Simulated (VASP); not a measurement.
# Rb3ClO (Pm-3m) in VASP: single point with LDA

Aim: the single point of Rb3ClO with LDA.

Program: VASP 6.6.1. These are calculated values, not measurements. Logs are shortened: lines on timing, memory, paths and dates and some standing lists are left out, and cuts for length are marked.

### Step 1. The cell of the first run

The structure is cubic, space group Pm-3m (No. 221). Conventional cell: a = 5.534 Å, b = 5.534 Å, c = 5.534 Å, α = 90.00°, β = 90.00°, γ = 90.00°. Within 3.6 Å of Rb (site symmetry 4/mmm) lie 2 O at 2.77 Å. Within 5.1 Å of Cl (site symmetry m-3m) lie 12 Rb at 3.91 Å and 8 O at 4.79 Å. Within 3.6 Å of O (site symmetry m-3m) lie 6 Rb at 2.77 Å.

### Step 2. Single point, LDA

Input file INCAR:

```
PREC = Accurate ; ENCUT = 600
EDIFF = 1E-6 ; ISMEAR = 0
SIGMA = 0.1 ; LREAL = False
LASPH = True ; NELM = 120
ALGO = Normal ; ISIF = 2
LWAVE = False ; LCHARG = True
GGA = CA ; LELF = True
LVHAR = True ; NBANDS = 28
GGA_COMPAT = False
```

Input file KPOINTS:

```
Automatic mesh
0
Gamma
  4 4 4
```

Input file POSCAR:

```
Rb3ClO
1.0
    5.5336790000      0.0000000000      0.0000000000
    0.0000000000      5.5336790000      0.0000000000
    0.0000000000      0.0000000000      5.5336790000
Rb Cl O
3 1 1
Direct
    0.0000000000      0.0000000000      0.5000000000
    0.0000000000      0.5000000000      0.0000000000
    0.5000000000      0.0000000000      0.0000000000
    0.5000000000      0.5000000000      0.5000000000
    0.0000000000      0.0000000000      0.0000000000
```

Potentials or basis: VASP PAW LDA potentials, release 64 (Rb_sv, Cl, O).

Launch:

```sh
$ cat potpaw_LDA.64/Rb_sv/POTCAR potpaw_LDA.64/Cl/POTCAR potpaw_LDA.64/O/POTCAR > POTCAR
$ mpirun -np 1 vasp_std > vasp.out
```

OUTCAR:

```text
PREC = Accurate
   ENCUT = 600
   EDIFF = 1E-6
   ISMEAR = 0
   LREAL = False
   LASPH = True
   NELM = 120
   ISIF = 2
   GGA = CA

 ion  position               nearest neighbor table
   1  0.000  0.000  0.500-   5 2.77   5 2.77   4 3.91   2 3.91   2 3.91   3 3.91   3 3.91   2 3.91
                             4 3.91   2 3.91   3 3.91   4 3.91   3 3.91   4 3.91
   2  0.000  0.500  0.000-   5 2.77   5 2.77   4 3.91   1 3.91   1 3.91   4 3.91   1 3.91   3 3.91
                             3 3.91   1 3.91   3 3.91   4 3.91   4 3.91   3 3.91
   3  0.500  0.000  0.000-   5 2.77   5 2.77   4 3.91   1 3.91   1 3.91   4 3.91   2 3.91   4 3.91
                             4 3.91   1 3.91   2 3.91   2 3.91   1 3.91   2 3.91
   4  0.500  0.500  0.500-   1 3.91   2 3.91   3 3.91   2 3.91   3 3.91   1 3.91   3 3.91   3 3.91
                             1 3.91   2 3.91   2 3.91   1 3.91
   5  0.000  0.000  0.000-   1 2.77   2 2.77   3 2.77   1 2.77   2 2.77   3 2.77

  LATTYP: Found a simple cubic cell.
 ALAT       =     5.5336790000

  Lattice vectors:

 A1 = (   5.5336790000,   0.0000000000,   0.0000000000)
 A2 = (   0.0000000000,   5.5336790000,   0.0000000000)
 A3 = (   0.0000000000,   0.0000000000,   5.5336790000)

Analysis of symmetry for initial positions (statically):
=====================================================================
 Subroutine PRICEL returns:
 Original cell was already a primitive cell.

 Routine SETGRP: Setting up the symmetry group for a
 simple cubic supercell.

 Subroutine GETGRP returns: Found 48 space group operations
 (whereof 48 operations were pure point group operations)
 out of a pool of 48 trial point group operations.

The static configuration has the point symmetry O_h .

Analysis of symmetry for dynamics (positions and initial velocities):
=====================================================================
 Subroutine PRICEL returns:
 Original cell was already a primitive cell.

 Routine SETGRP: Setting up the symmetry group for a
 simple cubic supercell.

 Subroutine GETGRP returns: Found 48 space group operations
 (whereof 48 operations were pure point group operations)
 out of a pool of 48 trial point group operations.

The dynamic configuration has the point symmetry O_h .

 Subroutine INISYM returns: Found 48 space group operations
 (whereof 48 operations are pure point group operations),
 and found     1 'primitive' translations

----------------------------------------------------------------------------------------

                                     Primitive cell

  volume of cell :     169.4501

  direct lattice vectors                    reciprocal lattice vectors
     5.533679000  0.000000000  0.000000000     0.180711603  0.000000000  0.000000000
     0.000000000  5.533679000  0.000000000     0.000000000  0.180711603  0.000000000
     0.000000000  0.000000000  5.533679000     0.000000000  0.000000000  0.180711603

  length of vectors
     5.533679000  5.533679000  5.533679000     0.180711603  0.180711603  0.180711603

  position of ions in fractional coordinates (direct lattice)
     0.000000000  0.000000000  0.500000000
     0.000000000  0.500000000  0.000000000
     0.500000000  0.000000000  0.000000000
     0.500000000  0.500000000  0.500000000
     0.000000000  0.000000000  0.000000000

  ion indices of the primitive-cell ions
   primitive index   ion index
                 1           1
                 2           2
                 3           3
                 4           4
                 5           5

----------------------------------------------------------------------------------------

 KPOINTS: Automatic mesh

Automatic generation of k-mesh.
 Grid dimensions read from file:
 generate k-points for:    4    4    4

 Generating k-lattice:

  Cartesian coordinates                     Fractional coordinates (reciprocal lattice)
     0.045177901  0.000000000  0.000000000     0.250000000  0.000000000  0.000000000
     0.000000000  0.045177901  0.000000000     0.000000000  0.250000000  0.000000000
     0.000000000  0.000000000  0.045177901     0.000000000  0.000000000  0.250000000

  Length of vectors
     0.045177901  0.045177901  0.045177901

  Shift w.r.t. Gamma in fractional coordinates (k-lattice)
     0.000000000  0.000000000  0.000000000

 Subroutine IBZKPT returns following result:
 ===========================================

 Found     10 irreducible k-points:

 Following reciprocal coordinates:
            Coordinates               Weight
  0.000000  0.000000  0.000000      1.000000
  0.250000  0.000000  0.000000      6.000000
  0.500000  0.000000  0.000000      3.000000
  0.250000  0.250000  0.000000     12.000000
  0.500000  0.250000  0.000000     12.000000
  0.500000  0.500000  0.000000      3.000000
  0.250000  0.250000  0.250000      8.000000
  0.500000  0.250000  0.250000     12.000000
  0.500000  0.500000  0.250000      6.000000
  0.500000  0.500000  0.500000      1.000000
   k-points           NKPTS =     10   k-points in BZ     NKDIM =     10   number of bands    NBANDS=     28
   number of dos      NEDOS =    301   number of ions     NIONS =      5
   total plane-waves  NPLWV = 110592
   dimension x,y,z NGX =    48 NGY =   48 NGZ =   48
   dimension x,y,z NGXF=    96 NGYF=   96 NGZF=   96
   ions per type =               3   1   1
   NGX,Y,Z   is equivalent  to a cutoff of  14.42, 14.42, 14.42 a.u.
   NGXF,Y,Z  is equivalent  to a cutoff of  28.84, 28.84, 28.84 a.u.
 SYSTEM =  unknown system
   PREC   = accura    normal or accurate (medium, high low for compatibility)
   ISTART =      0    job   : 0-new  1-cont  2-samecut
   ICHARG =      2    charge: 1-file 2-atom 10-const
   ISPIN  =      1    spin polarized calculation?
   LNONCOLLINEAR =      F non collinear calculations
   LSORBIT =      F    spin-orbit coupling
   LASPH  =      T    aspherical Exc in radial PAW
   ENCUT  =  600.0 eV  44.10 Ry    6.64 a.u.  11.05 11.05 11.05*2*pi/ulx,y,z
   NELM   =    120;   NELMIN=  2; NELMDL= -5     # of ELM steps
   EDIFF  = 0.1E-05   stopping-criterion for ELM
   LREAL  =      F    real-space projection
   EDIFFG = 0.1E-04   stopping-criterion for IOM
   NSW    =      0    number of steps for IOM
   IBRION =     -1    ionic relax: 0-MD 1-quasi-New 2-CG
   NFREE  =      0    steps in history (QN), initial steepest desc. (CG)
   ISIF   =      2    stress and relaxation
   ISYM   =      2    0-nonsym 1-usesym 2-fastsym
   POTIM  = 0.5000    time-step for ionic-motion
   TEBEG  =    0.0;   TEEND  =   0.0 temperature during run
   PSTRESS=    0.0 pullay stress
   NELECT =      40.0000    total number of electrons
   NUPDOWN=      -1.0000    fix difference up-down
   EMIN   =  10.00;   EMAX   =-10.00  energy-range for DOS
   EFERMI =   0.00;   METHOD = LEGACY
   ISMEAR =     0;   SIGMA  =   0.10  broadening in eV -4-tet -1-fermi 0-gaus
   EFERMI_NEDOS =   21; number of points for ismear=-14 and -15
   IALGO  =     38    algorithm
   IMIX   =      4    mixing-type and parameters
     AMIX     =   0.40;   BMIX     =  1.00
     AMIX_MAG =   1.60;   BMIX_MAG =  1.00
  volume/ion in A,a.u.               =      33.89       228.70
  Fermi-wavevector in a.u.,A,eV,Ry     =   1.011768  1.911964 13.927932  1.023674
  Thomas-Fermi vector in A             =   2.144837
   LORBIT       =      0    0 simple, 1 ext, 2 COOP (PROOUT), +10 PAW based schemes
   GGA     = CA    functional components
   LHFCALC =     F    Hartree Fock is set to
   AEXX    =    0.0000 exact exchange contribution
   IVDW    =     0    specifies the selected vdW correction
   LEPSILON=     F    determine dielectric tensor
   LRPA    =     F    only Hartree local field effects (RPA)
 non-spin polarized calculation
 Gauss-broadening in eV      SIGMA  =   0.10
  energy-cutoff  :      600.00
  volume of cell :      169.45
 maximum number of plane-waves:      5695
 NGX is ok and might be reduce to    48

 number of electron      39.9999995 magnetization

 Free energy of the ion-electron system (eV)
  ---------------------------------------------------
  ext. energy  EPLUGINS =         0.00000000
  ---------------------------------------------------
  free energy    TOTEN  =       -17.76873932 eV

  energy without entropy =      -17.76816287  energy(sigma->0) =      -17.76845110

 E-fermi :   0.9659     XC(G=0):  -7.8749

 val. band max:        0.8052415756   @ k =   0.0000   0.0000   0.0000
 cond. band min:       1.0801497528   @ k =   0.0000   0.0000   0.0000
 fundamental gap:      0.2749081772
 Fermi energy:         0.9659221863

 k-point     1 :       0.0000    0.0000    0.0000
  band No.  band energies     occupation
      1     -26.2530      2.00000
      2     -26.1385      2.00000
      3     -26.1385      2.00000
      4     -14.4328      2.00000
      5     -13.5774      2.00000
      6     -10.7706      2.00000
[... 20 lines left out ...]
     27       7.0734      0.00000
     28       7.3136      0.00000

 k-point     2 :       0.2500    0.0000    0.0000
  band No.  band energies     occupation
      1     -26.2382      2.00000
      2     -26.1525      2.00000
      3     -26.1383      2.00000
      4     -14.4365      2.00000
      5     -13.6619      2.00000
      6     -10.7181      2.00000
[... 20 lines left out ...]
     27       6.4292      0.00000
     28       6.6095      0.00000

 k-point     3 :       0.5000    0.0000    0.0000
  band No.  band energies     occupation
      1     -26.2148      2.00000
      2     -26.1752      2.00000
      3     -26.1381      2.00000
      4     -14.4402      2.00000
      5     -13.7397      2.00000
      6     -10.6373      2.00000
[... 20 lines left out ...]
     27       5.7918      0.00000
     28       5.7983      0.00000

 k-point     4 :       0.2500    0.2500    0.0000
  band No.  band energies     occupation
      1     -26.2250      2.00000
      2     -26.1567      2.00000
      3     -26.1463      2.00000
      4     -14.4379      2.00000
      5     -13.7450      2.00000
      6     -10.7049      2.00000
[... 20 lines left out ...]
     27       6.0004      0.00000
     28       6.3352      0.00000

 k-point     5 :       0.5000    0.2500    0.0000
  band No.  band energies     occupation
      1     -26.2031      2.00000
      2     -26.1750      2.00000
      3     -26.1488      2.00000
      4     -14.4392      2.00000
      5     -13.8217      2.00000
      6     -10.7203      2.00000
[... 20 lines left out ...]
     27       5.6250      0.00000
     28       5.7593      0.00000

 k-point     6 :       0.5000    0.5000    0.0000
  band No.  band energies     occupation
      1     -26.1763      2.00000
      2     -26.1747      2.00000
      3     -26.1747      2.00000
      4     -14.4381      2.00000
      5     -13.8977      2.00000
      6     -10.7937      2.00000
[... 20 lines left out ...]
     27       5.6920      0.00000
     28       5.6920      0.00000

 k-point     7 :       0.2500    0.2500    0.2500
  band No.  band energies     occupation
      1     -26.2139      2.00000
      2     -26.1564      2.00000
      3     -26.1564      2.00000
      4     -14.4366      2.00000
      5     -13.8266      2.00000
      6     -10.7172      2.00000
[... 20 lines left out ...]
     27       6.1162      0.00000
     28       6.2279      0.00000

 k-point     8 :       0.5000    0.2500    0.2500
  band No.  band energies     occupation
      1     -26.1946      2.00000
      2     -26.1747      2.00000
      3     -26.1562      2.00000
      4     -14.4354      2.00000
      5     -13.9024      2.00000
      6     -10.7361      2.00000
[... 20 lines left out ...]
     27       5.7953      0.00000
     28       6.0026      0.00000

 k-point     9 :       0.5000    0.5000    0.2500
  band No.  band energies     occupation
      1     -26.1752      2.00000
      2     -26.1745      2.00000
      3     -26.1745      2.00000
      4     -14.4316      2.00000
      5     -13.9776      2.00000
      6     -10.8118      2.00000
[... 20 lines left out ...]
     27       5.6860      0.00000
     28       6.2775      0.00000

 k-point    10 :       0.5000    0.5000    0.5000
  band No.  band energies     occupation
      1     -26.1742      2.00000
      2     -26.1742      2.00000
      3     -26.1742      2.00000
      4     -14.4251      2.00000
      5     -14.0520      2.00000
      6     -10.8299      2.00000
[... 20 lines left out ...]
     27       5.8757      0.00000
     28       6.3849      0.00000

------------------------ aborting loop because EDIFF is reached ----------------------------------------

  FORCE on cell =-STRESS in cart. coord.  units (eV):
  Direction    XX          YY          ZZ          XY          YZ          ZX
  --------------------------------------------------------------------------------------
  -------------------------------------------------------------------------------------
  Total       -2.4832020     -2.4832020     -2.4832020     -0.0000000     -0.0000000      0.0000000
  in kB      -23.4790621    -23.4790621    -23.4790621     -0.0000000     -0.0000000      0.0000000
  external PRESSURE =     -23.4790621 kB  Pullay stress =       0.0000000 kB

 VOLUME and BASIS-vectors are now :
 -----------------------------------------------------------------------------
  energy-cutoff  :      600.00
  volume of cell :      169.45
      direct lattice vectors                 reciprocal lattice vectors
     5.533679000  0.000000000  0.000000000     0.180711603  0.000000000  0.000000000
     0.000000000  5.533679000  0.000000000     0.000000000  0.180711603  0.000000000
     0.000000000  0.000000000  5.533679000     0.000000000  0.000000000  0.180711603

 POSITION                                       TOTAL-FORCE (eV/Angst)
 -----------------------------------------------------------------------------------
      0.00000      0.00000      2.76684         0.000000      0.000000      0.000000
      0.00000      2.76684      0.00000         0.000000      0.000000      0.000000
      2.76684      0.00000      0.00000         0.000000      0.000000      0.000000
      2.76684      2.76684      2.76684         0.000000      0.000000      0.000000
      0.00000      0.00000      0.00000         0.000000      0.000000      0.000000
 -----------------------------------------------------------------------------------
    total drift:                                0.000000      0.000000      0.000000

  FREE ENERGIE OF THE ION-ELECTRON SYSTEM (eV)
  ---------------------------------------------------
  free  energy   TOTEN  =       -17.7687393207 eV

  energy  without entropy=      -17.7681628707  energy(sigma->0) =      -17.76845110
```

It used 74 s of CPU time on 1 thread of Intel Xeon 8481C (shared host).

Results:

| Property | Result |
| --- | --- |
| Free energy | -17.7687 eV |
| Pressure | -2.3 GPa |
| Band gap on the k mesh | 0.27 eV |

Levels at points of the mesh, in eV from the valence-band top:
```csv
k point,band 16,band 17,band 18,band 19,band 20,band 21,band 22,band 23,band 24,band 25
"(0.00, 0.00, 0.00)",-3.66,-3.66,0.00,0.00,0.00,0.27,2.21,2.21,3.52,3.52
"(0.50, 0.00, 0.00)",-3.72,-3.72,-0.90,-0.10,-0.10,1.92,2.35,3.34,4.23,4.78
"(0.50, 0.50, 0.00)",-3.84,-3.77,-0.99,-0.99,-0.19,3.28,3.48,3.48,3.60,4.88
"(0.50, 0.50, 0.50)",-3.73,-3.73,-1.15,-1.15,-1.15,2.87,3.24,3.24,3.24,5.07
```

Caveat: semilocal functionals underestimate gaps, and a narrow one can read as zero.
